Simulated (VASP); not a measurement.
# CaO (P6_3/mmc) in VASP: further runs, part 3 of 3

VASP 6.6.1.

## Step 5: Relaxation of cell and atoms, PBE

The input, INCAR:

```
ALGO = Normal ; EDIFF = 1E-6
EDIFFG = -0.01 ; ENCUT = 600
GGA = PE ; IBRION = 2
ISIF = 3 ; ISMEAR = 0
LASPH = True ; LCHARG = False
LREAL = False ; LWAVE = False
NELM = 80 ; NSW = 65
PREC = Accurate ; SIGMA = 0.02
```

The input, KPOINTS:

```
k-points
0
Gamma
  9 9 6
```

The input, POSCAR:

```
CaO
1.0
    3.4153993505      0.0000000000      0.0000000000
   -1.7076996752      2.9578226016      0.0000000000
    0.0000000000      0.0000000000      5.5773079383
Ca O
2 2
Direct
    0.0000000000      0.0000000000      0.0000000000
    0.0000000000      0.0000000000      0.5000000000
    0.3333333333      0.6666666667      0.2500000000
    0.6666666667      0.3333333333      0.7500000000
```

Potentials or basis: VASP PAW PBE potentials, release 64 (Ca_sv, O).

Started as:

```
> cat potpaw_PBE.64/Ca_sv/POTCAR potpaw_PBE.64/O/POTCAR > POTCAR
> mpirun -np 1 vasp_std > vasp.out
```

OUTCAR:

```text
EDIFF = 1E-6
   EDIFFG = -0.01
   ENCUT = 600
   GGA = PE
   IBRION = 2
   ISIF = 3
   ISMEAR = 0
   LASPH = True
   LREAL = False
   NELM = 80
   NSW = 65
   PREC = Accurate

 ion  position               nearest neighbor table
   1  0.000  0.000  0.000-   3 2.42   4 2.42   3 2.42   4 2.42   4 2.42   3 2.42   2 2.79   2 2.79

   2  0.000  0.000  0.500-   3 2.42   4 2.42   3 2.42   4 2.42   4 2.42   3 2.42   1 2.79   1 2.79

   3  0.333  0.667  0.250-   1 2.42   2 2.42   1 2.42   2 2.42   1 2.42   2 2.42
   4  0.667  0.333  0.750-   1 2.42   2 2.42   1 2.42   2 2.42   1 2.42   2 2.42

  LATTYP: Found a hexagonal cell.
 ALAT       =     3.4153993505
 C/A-ratio  =     1.6329885223

  Lattice vectors:

 A1 = (   3.4153993505,   0.0000000000,   0.0000000000)
 A2 = (  -1.7076996752,   2.9578226016,   0.0000000000)
 A3 = (   0.0000000000,   0.0000000000,   5.5773079383)

Analysis of symmetry for initial positions (statically):
[... 453 lines left out ...]
  free energy    TOTEN  =       -24.97082476 eV

  energy without entropy =      -24.97082476  energy(sigma->0) =      -24.97082476

 E-fermi :   2.5083     XC(G=0): -10.3190

 val. band max:        2.3259485993   @ k =   0.0000   0.0000   0.0000
 cond. band min:       6.0998350580   @ k =   0.0000   0.0000   0.0000
 fundamental gap:      3.7738864587
 Fermi energy:         2.5082545361

 k-point     1 :       0.0000    0.0000    0.0000
  band No.  band energies     occupation
      1     -35.8411      2.00000
      2     -35.6902      2.00000
      3     -17.8210      2.00000
      4     -16.6105      2.00000
      5     -16.6105      2.00000
      6     -16.4889      2.00000
[... 541 lines left out ...]
     19       8.4513      0.00000
     20       9.4212      0.00000

 [... further k-points ...]

------------------------ aborting loop because EDIFF is reached ----------------------------------------

  FORCE on cell =-STRESS in cart. coord.  units (eV):
  Direction    XX          YY          ZZ          XY          YZ          ZX
  --------------------------------------------------------------------------------------
  -------------------------------------------------------------------------------------
  Total       -0.0100539     -0.0100539     -0.0056779     -0.0000000      0.0000000      0.0000000
  in kB       -0.2818792     -0.2818792     -0.1591885     -0.0000000      0.0000000      0.0000000
  external PRESSURE =      -0.2409823 kB  Pullay stress =       0.0000000 kB
[... 19 lines left out ...]
  FREE ENERGIE OF THE ION-ELECTRON SYSTEM (eV)
  ---------------------------------------------------
  free  energy   TOTEN  =       -24.9708247582 eV

  energy  without entropy=      -24.9708247582  energy(sigma->0) =      -24.97082476

 reached required accuracy - stopping structural energy minimisation
```

CONTCAR:

```text
CaO
   1.00000000000000
     3.3505834712012903   -0.0000000000010898    0.0000000000000000
    -1.6752917355525376    2.9016904035593427    0.0000000000000000
     0.0000000000000000    0.0000000000000000    5.8777645904083888
  Ca              O
     2     2
Direct
     1.0000000000000000    1.0000000000000000    1.0000000000000000
     1.0000000000000000    0.0000000000000000    0.5000000000000000
     0.3333333332999970    0.6666666667000030    0.2500000000000000
     0.6666666667000030    0.3333333332999970    0.7500000000000000

  0.00000000E+00  0.00000000E+00  0.00000000E+00
  0.00000000E+00  0.00000000E+00  0.00000000E+00
  0.00000000E+00  0.00000000E+00  0.00000000E+00
  0.00000000E+00  0.00000000E+00  0.00000000E+00
```

It took 1.9 min on 1 thread of Intel Xeon 6975P-C (Granite Rapids), shared host; peak memory 0.23 GiB.

Results:

```
Free energy                           : -24.9708 eV
Relaxed volume                        : 14.29 Å³/atom
Relaxed cell                          : a = 3.351 Å, b = 3.351 Å, c = 5.878 Å, α = 90.00°, β = 90.00°, γ = 120.00°
Space group after relaxing (to 0.1 Å) : P6_3/mmc (No. 194)
Energy gained by relaxing             : 38.7 meV/atom
Ionic steps                           : 8
Pressure after relaxing               : 0.0 GPa
Band gap on the k mesh                : 3.77 eV
```

Step by step:
| step | energy change (eV) | largest force (eV/Å) | pressure (GPa) | volume (Å³) |
| --- | --- | --- | --- | --- |
| 1 | 0.0000 | 0.0000 | 1.84 | 56.34 |
| 2 | -0.1536 | 0.0000 | -0.75 | 57.57 |
| 3 | -0.1540 | 0.0000 | -0.65 | 57.51 |
| 4 | -0.1539 | 0.0000 | -0.72 | 57.54 |
| 5 | -0.1547 | 0.0000 | 0.16 | 57.04 |
| 6 | -0.1547 | 0.0000 | -0.04 | 57.16 |
| 7 | -0.1547 | 0.0000 | -0.05 | 57.17 |
| 8 | -0.1548 | 0.0000 | -0.02 | 57.15 |

Final structure:
```yaml
crystal:
  lattice:
    - [3.35058, 0.00000, 0.00000]
    - [-1.67529, 2.90169, 0.00000]
    - [0.00000, 0.00000, 5.87776]
  atoms:
    - { symbol: Ca, position: [0.00000, 0.00000, 0.00000] }
    - { symbol: Ca, position: [0.00000, 0.00000, 0.50000] }
    - { symbol: O, position: [0.33333, 0.66667, 0.25000] }
    - { symbol: O, position: [0.66667, 0.33333, 0.75000] }
```

Levels at points of the mesh, in eV from the valence-band top:
| k point | band 14 | band 15 | band 16 | band 17 | band 18 | band 19 |
| --- | --- | --- | --- | --- | --- | --- |
| (0.00, 0.00, 0.00) | -0.25 | 0.00 | 0.00 | 3.77 | 4.73 | 6.30 |
| (0.00, 0.00, 0.50) | -0.56 | -0.56 | -0.56 | 5.75 | 5.75 | 6.51 |

A k mesh can miss the band edges.

## Step 6: Relaxation of cell and atoms, PBE

The input, INCAR:

```
PREC = Accurate ; ENCUT = 600
EDIFF = 1E-7 ; ISMEAR = 0
SIGMA = 0.02 ; LREAL = False
LASPH = True ; NELM = 100
ALGO = Normal ; ISIF = 3
LWAVE = False ; LCHARG = False
GGA = PE ; IBRION = 2
NSW = 65 ; EDIFFG = -0.01
```

The input, KPOINTS:

```
Automatic mesh
0
Gamma
  9 9 6
```

The input, POSCAR:

```
CaO
1.0
    3.4153993505      0.0000000000      0.0000000000
   -1.7076996752      2.9578226016      0.0000000000
    0.0000000000      0.0000000000      5.5773079383
Ca O
2 2
Direct
    0.0000000000      0.0000000000      0.0000000000
    0.3333333333      0.6666666667      0.5000000000
    0.6666666667      0.3333333333      0.2500000000
    0.6666666667      0.3333333333      0.7500000000
```

Potentials or basis: VASP PAW PBE potentials, release 64 (Ca_sv, O).

Started as:

```
> cat potpaw_PBE.64/Ca_sv/POTCAR potpaw_PBE.64/O/POTCAR > POTCAR
> mpirun -np 1 vasp_std > vasp.out
```

It took 1.8 min on 1 thread of Intel Xeon 6975P-C (Granite Rapids), shared host; peak memory 0.23 GiB.

It converged, with:

```
Free energy                           : -25.0894 eV
Relaxed volume                        : 14.13 Å³/atom
Relaxed cell                          : a = 3.341 Å, b = 3.341 Å, c = 5.849 Å, α = 90.00°, β = 90.00°, γ = 120.00°
Space group after relaxing (to 0.1 Å) : P6_3/mmc (No. 194)
Energy gained by relaxing             : 34.7 meV/atom
Ionic steps                           : 5
Pressure after relaxing               : 0.0 GPa
Band gap on the k mesh                : 3.22 eV (least direct gap 3.49 eV)
```

The path:
```csv
step,energy change (eV),largest force (eV/Å),pressure (GPa),volume (Å³)
1,0.0000,0.0000,1.18,56.34
2,-0.1371,0.0000,-0.97,57.10
3,-0.1372,0.0000,-0.92,57.08
4,-0.1387,0.0000,0.21,56.42
5,-0.1388,0.0000,0.00,56.54
```

Final structure:
```
Ca O
1.0
     3.34091    0.00000    0.00000
    -1.67046    2.89332    0.00000
     0.00000    0.00000    5.84905
Ca O
2 2
Direct
  0.00000 0.00000 0.00000
  0.33333 0.66667 0.50000
  0.66667 0.33333 0.25000
  0.66667 0.33333 0.75000
```

Levels at points of the mesh, in eV from the valence-band top:
```
           k point  band 12  band 13  band 14  band 15  band 16  band 17  band 18  band 19  band 20
(0.00, 0.00, 0.00)    -1.09    -1.09    -0.73    -0.73     0.00     3.58     5.17     5.56     5.95
(0.00, 0.00, 0.50)    -1.91    -0.94    -0.94    -0.94    -0.94     5.21     5.21     5.98     5.98
```

A k mesh can miss the band edges.

## Step 7: The runs side by side

```tsv
task	cell	k mesh	cutoff (eV)	gap on the mesh (eV)	pressure (GPa)	relaxed volume (Å³/atom)
single point	a = 3.336, b = 3.336, c = 5.841 Å, angles 90.0, 90.0, 120.0°, 4 atoms, atomic positions A	9 × 9 × 6	520	3.22	0.5	-
single point	a = 3.346, b = 3.346, c = 5.866 Å, angles 90.0, 90.0, 120.0°, 4 atoms, atomic positions B	9 × 9 × 6	520	3.79	0.6	-
single point	a = 3.376, b = 3.376, c = 11.431 Å, angles 90.0, 90.0, 120.0°, 8 atoms, atomic positions C	9 × 9 × 3	520	3.44	0.5	-
relaxation of cell and atoms	relaxed from a = 3.415, b = 3.415, c = 5.577 Å, angles 90.0, 90.0, 120.0°, 4 atoms, atomic positions B	9 × 9 × 6	600	3.77	0.0	14.29
relaxation of cell and atoms	relaxed from a = 3.415, b = 3.415, c = 5.577 Å, angles 90.0, 90.0, 120.0°, 4 atoms, atomic positions A	9 × 9 × 6	600	3.22	0.0	14.13
```

Alike in all rows: level PBE; potentials or basis VASP PAW PBE potentials, release 64 (Ca_sv, O); no spin polarisation; smearing gaussian 0.02 eV.

Total energies depend on the potentials used, so only differences within one code and one set of settings carry meaning.
